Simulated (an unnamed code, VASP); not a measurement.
## PtSeO in VASP and in the unnamed code

```
Pt O Se
1.0
     3.90734    0.00000    0.00000
    -1.95367    3.38385    0.00000
     0.00000    0.00000   29.70598
Pt O Se
1 1 1
Direct
  0.33333 0.66667 0.30178
  0.66667 0.33333 0.33402
  0.66667 0.33333 0.27311
```

Alike in both runs: task single point; functional r2SCAN; k mesh 12 × 12 × 1; no spin polarisation.

|  | VASP | unnamed code |
| --- | --- | --- |
| version | VASP 6.6.1 | unnamed code |
| potentials or method | VASP PAW PBE potentials, release 64 (Pt, O, Se) | plane waves, PAW |
| plane-wave cutoff (eV) | 520 | 500 |
| occupations | gaussian, width 0.01 eV | fixed |
| valence electrons in the cell | 22 | 40 |

VASP gave:

```
gap on the k mesh at the Fermi level (eV) : 1.35
rms of the force components (eV/Å)        : 0.071
```

Task: Which values does the unnamed code return?

Result: gap on the k mesh at the Fermi level (eV): 1.35; rms of the force components (eV/Å): 0.002.

VASP's potentials were made for PBE, not for r2SCAN. Atom by atom the forces differ by 0.071 eV/Å (rms over components). VASP's potentials hold 22 valence electrons a cell and the unnamed code's 40, so a difference there can come from the potentials and not from the codes.

Spin-orbit coupling is off throughout.

Time and hardware:

- unnamed code: 20 s of wall time on 2 threads of an AMD EPYC 7R13 (Zen 3), started by `dft run input.yaml --threads 2 --pin off --max-ram 20275MiB --backend cpu --events-out ev --progress --plain --runs-dir out`.

Each time is that of a single run on a host shared with other jobs, which can slow it. A time includes anything else that the run computed. The unnamed code was a development build.
